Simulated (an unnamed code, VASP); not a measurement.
FePt in VASP and in the unnamed code

```xyz
2
Lattice="2.7358 0.0000 0.0000 0.0000 2.7358 0.0000 0.0000 0.0000 3.7185" Properties=species:S:1:pos:R:3 pbc="T T T"
Fe    0.0000    0.0000    0.0000
Pt    1.3679    1.3679    1.8592
```

Alike in both runs: functional r2SCAN; k mesh 14 × 14 × 10; occupations gaussian, width 0.1 eV; collinear spin.

The unnamed code relaxed the structure, and its values are those at the end. VASP's run is a single point on that final structure, the one shown.

|  | VASP | unnamed code |
| --- | --- | --- |
| version | VASP 6.6.1 | unnamed code |
| potentials or method | VASP PAW PBE potentials, release 64 (Fe, Pt) | scalar-relativistic, plane waves, PAW |
| plane-wave cutoff (eV) | 520 | 500 |
| valence electrons in the cell | 18 | 34 |

```csv
,VASP,unnamed code,unnamed code less VASP
gap on the k mesh at the Fermi level (eV),none,none,-
pressure (GPa),0.0,0.0,+0.04
net moment per atom (μB),1.78,1.79,+0.007
size of the moment on the site where the two differ most (μB),0.34,0.41,+0.076
```

VASP's potentials were made for PBE, not for r2SCAN. Site moments also hang on the region over which each program counts them. A gap of «none» marks a metal or a gap that the smearing closes. With one functional, cell and mesh, what is left measures potentials, basis and numerics. VASP's potentials hold 18 valence electrons a cell and the unnamed code's 34, so a difference there can come from the potentials and not from the codes.

Neither program's run includes spin-orbit coupling.

How long it took:

|  | VASP | unnamed code |
| --- | --- | --- |
| wall time | not given | 34 s |
| run on | 1 core | 2 threads |
| processor | Intel Xeon Platinum 8375C (Ice Lake) | AMD EPYC 9R45 (Zen 5) |
| launch command | `mpirun -np 1 vasp_std > vasp.out` | `dft run input.yaml --threads 2 --pin off --max-ram 5120MiB --backend cpu --events-out ev --progress --plain --runs-dir out` |

Each run was timed once on a shared host, so it is rough. The unnamed code's time covers its whole relaxation, of 5 steps. The unnamed code was a development build.
